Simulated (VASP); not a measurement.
# BiB (P6_3mc) in VASP: further runs

Runs on BiB. Level: PBEsol. Tasks: single point.

All numbers are computed with VASP 6.6.1; they aren't measurements. Logs are shortened: lines on timing, memory, paths and dates and some standing lists are left out, and cuts for length are marked.

**1. The cell of the first run**

It takes space group P6_3mc (No. 186, hexagonal). Conventional cell: a = 3.866 Å, b = 3.866 Å, c = 6.375 Å, α = 90.00°, β = 90.00°, γ = 120.00°. Within 3.1 Å of B (site symmetry 3m) lie 4 Bi at 2.37 to 2.39 Å. Within 3.1 Å of Bi (site symmetry 3m) lie 4 B at 2.37 to 2.39 Å.

**2. Single point, PBEsol**

INCAR

```
  PREC = Accurate
  ENCUT = 500
  EDIFF = 1E-6
  ISMEAR = 0
  SIGMA = 0.01
  LREAL = False
  LASPH = True
  NELM = 120
  ALGO = Normal
  ISIF = 2
  LWAVE = False
  LCHARG = True
  GGA = PS
  LELF = True
  LVHAR = True
  NBANDS = 26
  GGA_COMPAT = False
```

KPOINTS

```
regular mesh
0
Gamma
  6 6 4
```

POSCAR

```
BiB
1.0
    3.8655765066      0.0000000000      0.0000000000
   -1.9327882533      3.3476874550      0.0000000000
    0.0000000000      0.0000000000      6.3754468436
B Bi
2 2
Direct
    0.3333333333      0.6666666667      0.0002433706
    0.6666666667      0.3333333333      0.5002433706
    0.3333333333      0.6666666667      0.3747566294
    0.6666666667      0.3333333333      0.8747566294
```

Potentials or basis: VASP PAW PBE potentials, release 64 (B, Bi_d).

Launch:

```bash
$ cat potpaw_PBE.64/B/POTCAR potpaw_PBE.64/Bi_d/POTCAR > POTCAR
$ mpirun -np 1 vasp_std > vasp.out
```

OUTCAR:

```text
PREC = Accurate
   ENCUT = 500
   EDIFF = 1E-6
   ISMEAR = 0
   LREAL = False
   LASPH = True
   NELM = 120
   ISIF = 2
   GGA = PS

 ion  position               nearest neighbor table
   1  0.333  0.667  0.000-   4 2.37   4 2.37   4 2.37   3 2.39
   2  0.667  0.333  0.500-   3 2.37   3 2.37   3 2.37   4 2.39
   3  0.333  0.667  0.375-   2 2.37   2 2.37   2 2.37   1 2.39   4 3.89   4 3.89   4 3.89   4 3.89
                             4 3.89   4 3.89
   4  0.667  0.333  0.875-   1 2.37   1 2.37   1 2.37   2 2.39   3 3.89   3 3.89   3 3.89   3 3.89
                             3 3.89   3 3.89

  LATTYP: Found a hexagonal cell.
 ALAT       =     3.8655765066
 C/A-ratio  =     1.6492874563

  Lattice vectors:

 A1 = (   3.8655765066,   0.0000000000,   0.0000000000)
 A2 = (  -1.9327882533,   3.3476874550,   0.0000000000)
 A3 = (   0.0000000000,   0.0000000000,   6.3754468436)

Analysis of symmetry for initial positions (statically):
=====================================================================
 Subroutine PRICEL returns:
 Original cell was already a primitive cell.

 Routine SETGRP: Setting up the symmetry group for a
 hexagonal supercell.

 Subroutine GETGRP returns: Found 12 space group operations
 (whereof  6 operations were pure point group operations)
 out of a pool of 24 trial point group operations.

The static configuration has the point symmetry C_3v.
 The point group associated with its full space group is C_6v.

Analysis of symmetry for dynamics (positions and initial velocities):
=====================================================================
 Subroutine PRICEL returns:
 Original cell was already a primitive cell.

 Routine SETGRP: Setting up the symmetry group for a
 hexagonal supercell.

 Subroutine GETGRP returns: Found 12 space group operations
 (whereof  6 operations were pure point group operations)
 out of a pool of 24 trial point group operations.

The dynamic configuration has the point symmetry C_3v.
 The point group associated with its full space group is C_6v.

 Subroutine INISYM returns: Found 12 space group operations
 (whereof  6 operations are pure point group operations),
 and found     1 'primitive' translations

----------------------------------------------------------------------------------------

                                     Primitive cell

  volume of cell :      82.5030

  direct lattice vectors                    reciprocal lattice vectors
     3.865576507  0.000000000  0.000000000     0.258693625  0.149356834  0.000000000
    -1.932788253  3.347687455  0.000000000     0.000000000  0.298713668  0.000000000
     0.000000000  0.000000000  6.375446844     0.000000000  0.000000000  0.156851751

  length of vectors
     3.865576507  3.865576507  6.375446844     0.298713668  0.298713668  0.156851751

  position of ions in fractional coordinates (direct lattice)
     0.333333333  0.666666667  0.000243371
     0.666666667  0.333333333  0.500243371
     0.333333333  0.666666667  0.374756629
     0.666666667  0.333333333  0.874756629

  ion indices of the primitive-cell ions
   primitive index   ion index
                 1           1
                 2           2
                 3           3
                 4           4

----------------------------------------------------------------------------------------

 KPOINTS: regular mesh

Automatic generation of k-mesh.
 Grid dimensions read from file:
 generate k-points for:    6    6    4

 Generating k-lattice:

  Cartesian coordinates                     Fractional coordinates (reciprocal lattice)
     0.043115604  0.024892806  0.000000000     0.166666667 -0.000000000  0.000000000
     0.000000000  0.049785611  0.000000000     0.000000000  0.166666667  0.000000000
     0.000000000  0.000000000  0.039212938     0.000000000  0.000000000  0.250000000

  Length of vectors
     0.049785611  0.049785611  0.039212938

  Shift w.r.t. Gamma in fractional coordinates (k-lattice)
     0.000000000  0.000000000  0.000000000

 Subroutine IBZKPT returns following result:
 ===========================================

 Found     21 irreducible k-points:

 Following reciprocal coordinates:
            Coordinates               Weight
  0.000000  0.000000  0.000000      1.000000
  0.166667  0.000000  0.000000      6.000000
  0.333333  0.000000  0.000000      6.000000
  0.500000  0.000000  0.000000      3.000000
  0.166667  0.166667  0.000000      6.000000
  0.333333  0.166667  0.000000     12.000000
[... 13 lines left out ...]
  0.333333  0.166667  0.500000     12.000000
  0.333333  0.333333  0.500000      2.000000
   k-points           NKPTS =     21   k-points in BZ     NKDIM =     21   number of bands    NBANDS=     26
   number of dos      NEDOS =    301   number of ions     NIONS =      4
   total plane-waves  NPLWV =  37632
   dimension x,y,z NGX =    28 NGY =   28 NGZ =   48
   dimension x,y,z NGXF=    56 NGYF=   56 NGZF=   96
   ions per type =               2   2
   NGX,Y,Z   is equivalent  to a cutoff of  12.04, 12.04, 12.52 a.u.
   NGXF,Y,Z  is equivalent  to a cutoff of  24.08, 24.08, 25.03 a.u.
 SYSTEM =  unknown system
   PREC   = accura    normal or accurate (medium, high low for compatibility)
   ISTART =      0    job   : 0-new  1-cont  2-samecut
   ICHARG =      2    charge: 1-file 2-atom 10-const
   ISPIN  =      1    spin polarized calculation?
   LNONCOLLINEAR =      F non collinear calculations
   LSORBIT =      F    spin-orbit coupling
   LASPH  =      T    aspherical Exc in radial PAW
   ENCUT  =  500.0 eV  36.75 Ry    6.06 a.u.   7.05  7.05 11.62*2*pi/ulx,y,z
   NELM   =    120;   NELMIN=  2; NELMDL= -5     # of ELM steps
   EDIFF  = 0.1E-05   stopping-criterion for ELM
   LREAL  =      F    real-space projection
   EDIFFG = 0.1E-04   stopping-criterion for IOM
   NSW    =      0    number of steps for IOM
   IBRION =     -1    ionic relax: 0-MD 1-quasi-New 2-CG
   NFREE  =      0    steps in history (QN), initial steepest desc. (CG)
   ISIF   =      2    stress and relaxation
   ISYM   =      2    0-nonsym 1-usesym 2-fastsym
   POTIM  = 0.5000    time-step for ionic-motion
   TEBEG  =    0.0;   TEEND  =   0.0 temperature during run
   PSTRESS=    0.0 pullay stress
   NELECT =      36.0000    total number of electrons
   NUPDOWN=      -1.0000    fix difference up-down
   EMIN   =  10.00;   EMAX   =-10.00  energy-range for DOS
   EFERMI =   0.00;   METHOD = LEGACY
   ISMEAR =     0;   SIGMA  =   0.01  broadening in eV -4-tet -1-fermi 0-gaus
   EFERMI_NEDOS =   21; number of points for ismear=-14 and -15
   IALGO  =     38    algorithm
   IMIX   =      4    mixing-type and parameters
     AMIX     =   0.40;   BMIX     =  1.00
     AMIX_MAG =   1.60;   BMIX_MAG =  1.00
  volume/ion in A,a.u.               =      20.63       139.19
  Fermi-wavevector in a.u.,A,eV,Ry     =   1.241707  2.346486 20.977950  1.541836
  Thomas-Fermi vector in A             =   2.376093
   LORBIT       =      0    0 simple, 1 ext, 2 COOP (PROOUT), +10 PAW based schemes
   GGA     = PS    functional components
   LHFCALC =     F    Hartree Fock is set to
   AEXX    =    0.0000 exact exchange contribution
   IVDW    =     0    specifies the selected vdW correction
   LEPSILON=     F    determine dielectric tensor
   LRPA    =     F    only Hartree local field effects (RPA)
 non-spin polarized calculation
 Gauss-broadening in eV      SIGMA  =   0.01
  energy-cutoff  :      500.00
  volume of cell :       82.50
 maximum number of plane-waves:      2118
   NGX = 15   NGY = 15   NGZ = 23

 number of electron      36.0000000 magnetization

 Free energy of the ion-electron system (eV)
  ---------------------------------------------------
  ext. energy  EPLUGINS =         0.00000000
  ---------------------------------------------------
  free energy    TOTEN  =       -19.46238340 eV

  energy without entropy =      -19.46238292  energy(sigma->0) =      -19.46238316

 E-fermi :   7.1767     XC(G=0): -10.2137

 val. band max:        7.1527565465   @ k =   0.0000   0.0000   0.0000
 cond. band min:       7.1993357338   @ k =   0.0000   0.0000   0.0000
 fundamental gap:      0.0465791873
 Fermi energy:         7.1767350077

 k-point     1 :       0.0000    0.0000    0.0000
  band No.  band energies     occupation
      1     -16.0343      2.00000
      2     -16.0289      2.00000
      3     -16.0227      2.00000
      4     -16.0227      2.00000
      5     -16.0099      2.00000
      6     -16.0099      2.00000
[... 18 lines left out ...]
     25      11.9360      0.00000
     26      12.8336      0.00000

 k-point     2 :       0.1667    0.0000    0.0000
  band No.  band energies     occupation
      1     -16.0383      2.00000
      2     -16.0251      2.00000
      3     -16.0209      2.00000
      4     -16.0120      2.00000
      5     -15.9973      2.00000
      6     -15.9946      2.00000
[... 18 lines left out ...]
     25      12.9018      0.00000
     26      13.2967      0.00000

 k-point     3 :       0.3333    0.0000    0.0000
  band No.  band energies     occupation
      1     -16.0543      2.00000
      2     -16.0281      2.00000
      3     -16.0056      2.00000
      4     -16.0029      2.00000
      5     -15.9760      2.00000
      6     -15.9667      2.00000
[... 18 lines left out ...]
     25      13.5607      0.00000
     26      14.2951      0.00000

 k-point     4 :       0.5000    0.0000    0.0000
  band No.  band energies     occupation
      1     -16.0616      2.00000
      2     -16.0325      2.00000
      3     -16.0031      2.00000
      4     -16.0012      2.00000
      5     -15.9702      2.00000
      6     -15.9613      2.00000
[... 18 lines left out ...]
     25      14.2734      0.00000
     26      14.9715      0.00000
[... 409 lines left out ...]
      1     -16.0369      2.00000
      2     -16.0369      2.00000
      3     -16.0020      2.00000
      4     -16.0020      2.00000
      5     -15.9864      2.00000
      6     -15.9864      2.00000
[... 18 lines left out ...]
     25      12.8228      0.00000
     26      12.8228      0.00000

 k-point    20 :       0.3333    0.1667    0.5000
  band No.  band energies     occupation
      1     -16.0389      2.00000
      2     -16.0389      2.00000
      3     -15.9915      2.00000
      4     -15.9915      2.00000
      5     -15.9809      2.00000
      6     -15.9809      2.00000
[... 18 lines left out ...]
     25      13.6170      0.00000
     26      13.6170      0.00000

 k-point    21 :       0.3333    0.3333    0.5000
  band No.  band energies     occupation
      1     -16.0302      2.00000
      2     -16.0302      2.00000
      3     -15.9874      2.00000
      4     -15.9874      2.00000
      5     -15.9778      2.00000
      6     -15.9778      2.00000
[... 18 lines left out ...]
     25      14.1706      0.00000
     26      14.1706      0.00000

------------------------ aborting loop because EDIFF is reached ----------------------------------------

  FORCE on cell =-STRESS in cart. coord.  units (eV):
  Direction    XX          YY          ZZ          XY          YZ          ZX
  --------------------------------------------------------------------------------------
  -------------------------------------------------------------------------------------
  Total       -0.7923645     -0.7923645     -0.9611462      0.0000000      0.0000000     -0.0000000
  in kB      -15.3874184    -15.3874184    -18.6650959      0.0000000      0.0000000     -0.0000000
  external PRESSURE =     -16.4799776 kB  Pullay stress =       0.0000000 kB

 VOLUME and BASIS-vectors are now :
 -----------------------------------------------------------------------------
  energy-cutoff  :      500.00
  volume of cell :       82.50
      direct lattice vectors                 reciprocal lattice vectors
     3.865576507  0.000000000  0.000000000     0.258693625  0.149356834  0.000000000
    -1.932788253  3.347687455  0.000000000     0.000000000  0.298713668  0.000000000
     0.000000000  0.000000000  6.375446844     0.000000000  0.000000000  0.156851751

 POSITION                                       TOTAL-FORCE (eV/Angst)
 -----------------------------------------------------------------------------------
     -0.00000      2.23179      0.00155        -0.000000      0.000000     -0.009788
      1.93279      1.11590      3.18928        -0.000000     -0.000000     -0.009788
     -0.00000      2.23179      2.38924         0.000000     -0.000000      0.009788
      1.93279      1.11590      5.57696        -0.000000      0.000000      0.009788
 -----------------------------------------------------------------------------------
    total drift:                               -0.000000      0.000000      0.000228

  FREE ENERGIE OF THE ION-ELECTRON SYSTEM (eV)
  ---------------------------------------------------
  free  energy   TOTEN  =       -19.4623834035 eV

  energy  without entropy=      -19.4623829170  energy(sigma->0) =      -19.46238316
```

Wall time 31 s (1 thread of Intel Xeon 8481C, shared host); peak memory 0.2 GiB.

Results:

- Free energy: -19.4624 eV
- Pressure: -1.6 GPa
- Largest force: 0.010 eV/Å
- Band gap on the k mesh: 0.05 eV

Forces on the atoms (eV/Å):
```
B    0.000  0.000 -0.010
B    0.000  0.000 -0.010
Bi   0.000  0.000  0.010
Bi   0.000  0.000  0.010
```

Caveat: the structure was generated, so it needn't be the stable form of BiB; the PAW data sets were made with another functional, which shifts forces and pressure a little; spin-orbit coupling is left out, which moves the levels of the heavy elements. A k mesh can miss the band edges.

**3. Single point, PBEsol**

INCAR

```
  ALGO = Normal
  EDIFF = 1E-6
  ENCUT = 500
  GGA = PS
  GGA_COMPAT = F
  ISIF = 2
  ISMEAR = 1
  LASPH = T
  LCHARG = F
  LREAL = F
  LWAVE = F
  NBANDS = 26
  NELM = 120
  PREC = Accurate
  SIGMA = 0.05
```

KPOINTS

```
k-points
0
Gamma
  6 6 4
```

POSCAR is that of step 2.

Potentials or basis: VASP PAW PBE potentials, release 64 (B, Bi_d).

Launch:

```bash
$ cat potpaw_PBE.64/B/POTCAR potpaw_PBE.64/Bi_d/POTCAR > POTCAR
$ mpirun -np 1 vasp_std > vasp.out
```

Wall time 32 s (1 thread of Intel Xeon (Emerald Rapids), shared host); peak memory 0.2 GiB.

The run converged. Its results:

```
Free energy            : -19.4624 eV
Pressure               : -1.6 GPa
Largest force          : 0.010 eV/Å
Band gap on the k mesh : 0.05 eV
```

Forces on the atoms (eV/Å):
```
B    0.000  0.000 -0.010
B    0.000  0.000 -0.010
Bi   0.000  0.000  0.010
Bi   0.000  0.000  0.010
```

Stress tensor (GPa, compression positive):
```
-1.50  0.00  0.00
 0.00 -1.50  0.00
 0.00  0.00 -1.90
```

Levels at points of the mesh, in eV from the valence-band top:
| k point | band 15 | band 16 | band 17 | band 18 | band 19 | band 20 | band 21 | band 22 |
| --- | --- | --- | --- | --- | --- | --- | --- | --- |
| (0.00, 0.00, 0.00) | -1.73 | -0.23 | 0.00 | 0.00 | 0.05 | 0.36 | 2.49 | 2.49 |
| (0.50, 0.00, 0.00) | -5.17 | -3.57 | -3.20 | -1.73 | 0.53 | 1.62 | 3.10 | 4.05 |
| (0.00, 0.00, 0.50) | -1.04 | -1.04 | -1.04 | -1.04 | 0.72 | 0.72 | 3.61 | 3.61 |
| (0.50, 0.00, 0.50) | -2.88 | -2.88 | -2.80 | -2.80 | 0.55 | 0.55 | 2.25 | 2.25 |

Caveat: the structure was generated, so it needn't be the stable form of BiB; the PAW data sets were made with another functional, which shifts forces and pressure a little; spin-orbit coupling is left out, which moves the levels of the heavy elements.
